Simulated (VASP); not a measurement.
# Si (Fd-3m) in VASP: dielectric tensor with PBE

Aim: the dielectric tensor of Si with PBE.

Everything below comes from runs of VASP 6.6.1. Logs are shortened: lines on timing, memory, paths and dates and some standing lists are left out, and cuts for length are marked.

## (1) The cell of the first run

It takes space group Fd-3m (No. 227, cubic). The conventional cell has a = 5.427 Å, b = 5.427 Å, c = 5.427 Å, α = 90.00°, β = 90.00°, γ = 90.00°. Within 3.1 Å of Si (site symmetry -43m) lie 4 Si at 2.35 Å.

## (2) Dielectric tensor, PBE

File INCAR:

```
SYSTEM = Si
  ALGO = Normal
  EDIFF = 1E-8
  ENCUT = 400
  GGA = PE
  GGA_COMPAT = .False.
  ISIF = 2
  ISMEAR = 0
  LASPH = .True.
  LCHARG = .False.
  LEPSILON = .True.
  LREAL = .False.
  LWAVE = .False.
  NELM = 120
  PREC = Accurate
  SIGMA = 0.01
```

File KPOINTS:

```
k-points
0
Gamma
  5 5 5
  0 0 0
```

File POSCAR:

```
Si
1.0
    0.0000000000      2.7135600000      2.7135600000
    2.7135600000      0.0000000000      2.7135600000
    2.7135600000      2.7135600000      0.0000000000
Si
2
Direct
    0.7500000000      0.7500000000      0.7500000000
    0.5000000000      0.5000000000      0.5000000000
```

Potentials or basis: VASP PAW PBE potentials, release 64 (Si).

Launch:

```sh
cat potpaw_PBE.64/Si/POTCAR > POTCAR
mpirun -np 1 vasp_std > vasp.out
```

OUTCAR:

```text
SYSTEM = Si
   EDIFF = 1E-8
   ENCUT = 400
   GGA = PE
   ISIF = 2
   ISMEAR = 0
   LASPH = .True.
   LEPSILON = .True.
   LREAL = .False.
   NELM = 120
   PREC = Accurate

 ion  position               nearest neighbor table
   1  0.750  0.750  0.750-   2 2.35   2 2.35   2 2.35   2 2.35
   2  0.500  0.500  0.500-   1 2.35   1 2.35   1 2.35   1 2.35

  LATTYP: Found a face centered cubic cell.
 ALAT       =     5.4271200000

  Lattice vectors:

 A1 = (   0.0000000000,   2.7135600000,   2.7135600000)
 A2 = (   2.7135600000,   0.0000000000,   2.7135600000)
 A3 = (   2.7135600000,   2.7135600000,   0.0000000000)

Analysis of symmetry for initial positions (statically):
=====================================================================
 Subroutine PRICEL returns:
 Original cell was already a primitive cell.

 Routine SETGRP: Setting up the symmetry group for a
 face centered cubic supercell.

 Subroutine GETGRP returns: Found 48 space group operations
 (whereof 24 operations were pure point group operations)
 out of a pool of 48 trial point group operations.

The static configuration has the point symmetry T_d .
 The point group associated with its full space group is O_h .

Analysis of symmetry for dynamics (positions and initial velocities):
=====================================================================
 Subroutine PRICEL returns:
 Original cell was already a primitive cell.

 Routine SETGRP: Setting up the symmetry group for a
 face centered cubic supercell.

 Subroutine GETGRP returns: Found 48 space group operations
 (whereof 24 operations were pure point group operations)
 out of a pool of 48 trial point group operations.

The dynamic configuration has the point symmetry T_d .
 The point group associated with its full space group is O_h .

 Subroutine INISYM returns: Found 48 space group operations
 (whereof 24 operations are pure point group operations),
 and found     1 'primitive' translations

----------------------------------------------------------------------------------------

                                     Primitive cell

  volume of cell :      39.9621

[... 248 lines left out ...]
     2.713560000  2.713560000  0.000000000     0.184259792  0.184259792 -0.184259792

 POSITION                                       TOTAL-FORCE (eV/Angst)
 -----------------------------------------------------------------------------------
      4.07034      4.07034      4.07034         0.000000     -0.000000     -0.000000
      2.71356      2.71356      2.71356        -0.000000      0.000000      0.000000
 -----------------------------------------------------------------------------------
    total drift:                                0.000000      0.000000     -0.000000

  FREE ENERGIE OF THE ION-ELECTRON SYSTEM (eV)
  ---------------------------------------------------
  free  energy   TOTEN  =       -10.7790612943 eV

  energy  without entropy=      -10.7790612943  energy(sigma->0) =      -10.77906129

 HEAD OF MICROSCOPIC STATIC DIELECTRIC TENSOR (INDEPENDENT PARTICLE, excluding Hartree and local field effects)
 ------------------------------------------------------
          19.412489     0.000000     0.000000
           0.000000    19.412489     0.000000
           0.000000     0.000000    19.412489
 ------------------------------------------------------

 Free energy of the ion-electron system (eV)
  ---------------------------------------------------
  ---------------------------------------------------
  free energy    TOTEN  =        -2.09483302 eV

  energy without entropy =       -2.09483302

------------------------ aborting loop because EDIFF is reached ----------------------------------------

--------------------------------------- Ionic step        2  -------------------------------------------

------------------------ aborting loop because EDIFF is reached ----------------------------------------

--------------------------------------- Ionic step        3  -------------------------------------------

 Free energy of the ion-electron system (eV)
  ---------------------------------------------------
  ---------------------------------------------------
  free energy    TOTEN  =        -2.09483303 eV

  energy without entropy =       -2.09483303

------------------------ aborting loop because EDIFF is reached ----------------------------------------

 PIEZOELECTRIC TENSOR FIELD DIRECTION 3  (e Angst)
 -----------------------------------------------------------------------------
     0.00554  0.00000  0.00000           (  0.00001  0.00000  0.00000)
     0.00000  0.00554  0.00000           (  0.00000  0.00001  0.00000)
     0.00000  0.00000 -0.01268           (  0.00000  0.00000 -0.00001)

 PIEZOELECTRIC TENSOR FIELD DIRECTION 3  (C/m^2)
 -----------------------------------------------------------------------------
     0.00222  0.00000  0.00000
     0.00000  0.00222  0.00000
     0.00000  0.00000 -0.00508

 MACROSCOPIC STATIC DIELECTRIC TENSOR (including local field effects in DFT)
 ------------------------------------------------------
          18.739878    -0.000000    -0.000000
          -0.000000    18.739878     0.000000
           0.000000    -0.000000    18.739878
 ------------------------------------------------------

 PIEZOELECTRIC TENSOR (including local field effects)  for field in x, y, z        (e  Angst)
          XX          YY          ZZ          XY          YZ          ZX
  --------------------------------------------------------------------------------
  x    -0.00000     0.00000    -0.00000     0.00000     0.00000    -0.00000
  y    -0.00000     0.00000     0.00000     0.00000     0.00000     0.00000
  z     0.00000     0.00000     0.00000     0.00000     0.00000     0.00000

 PIEZOELECTRIC TENSOR (including local field effects)  for field in x, y, z        (C/m^2)
          XX          YY          ZZ          XY          YZ          ZX
  --------------------------------------------------------------------------------
  x    -0.00000     0.00000    -0.00000     0.00000     0.00000    -0.00000
  y    -0.00000     0.00000     0.00000     0.00000     0.00000     0.00000
  z     0.00000     0.00000     0.00000     0.00000     0.00000     0.00000

 BORN EFFECTIVE CHARGES (including local field effects) (in |e|, cummulative output)
 ---------------------------------------------------------------------------------
 ion    1
    1    -0.00000    -0.00000    -0.00000
    2     0.00000     0.00000     0.00000
    3    -0.00000     0.00000    -0.00000
 ion    2
    1     0.00000     0.00000     0.00000
    2     0.00000    -0.00000    -0.00000
    3     0.00000     0.00000     0.00000
```

Wall time 28 s (1 thread of Intel Xeon 8481C, shared host); peak memory 0.15 GiB.

What came out:

```
Band gap on the k mesh                  : 0.57 eV (least direct gap 2.56 eV)
Electronic dielectric tensor (diagonal) : 18.74
Born charges (mean of the diagonal)     : Si +0.00 e
```

Levels at points of the mesh, in eV from the valence-band top:
```
           k point  band 2  band 3  band 4  band 5  band 6  band 7
(0.00, 0.00, 0.00)    0.00    0.00    0.00    2.56    2.56    2.56
```

Electronic dielectric tensor:
```
18.74  0.00  0.00
 0.00 18.74  0.00
 0.00  0.00 18.74
```

Born effective charge tensors (e):
atom 1, Si
```
0.00 0.00 0.00
0.00 0.00 0.00
0.00 0.00 0.00
```
atom 2, Si
```
0.00 0.00 0.00
0.00 0.00 0.00
0.00 0.00 0.00
```

Caveat: the gap is small at this level, which inflates the dielectric constant; an odd mesh through Γ misses points on the zone boundary, where band edges can lie.
